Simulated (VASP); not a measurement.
A run of VASP 6.6.1:

File INCAR:

```
PREC = Accurate
ENCUT = 500
EDIFF = 1E-6
ISMEAR = 0
SIGMA = 0.1
LREAL = False
LASPH = True
NELM = 120
ALGO = Normal
ISIF = 2
LWAVE = False
LCHARG = False
NBANDS = 10
GGA_COMPAT = False
```

File KPOINTS:

```
Automatic mesh
0
Gamma
  15 15 8
```

The input POSCAR:

```
Al
1.0
    2.8180148711      0.0000000000      0.0000000000
   -1.4090074356      2.4404724666      0.0000000000
    0.0000000000      0.0000000000      4.6350569183
Al
2
Direct
    0.3333333333      0.6666666667      0.2500000000
    0.6666666667      0.3333333333      0.7500000000
```

Potentials or basis: VASP PAW LDA potentials, release 64 (Al).

Command:

```bash
$ cat potpaw_LDA.64/Al/POTCAR > POTCAR
$ mpirun -np 1 vasp_std > vasp.out
```

Hardware: 1 thread of Intel Xeon 8481C, on a shared host.

Q: How long does it take, and how much memory?

A: It took 14 s on 1 thread of Intel Xeon 8481C (shared host), peak memory 0.15 GiB. Counts: scf iterations 9, k points 135.
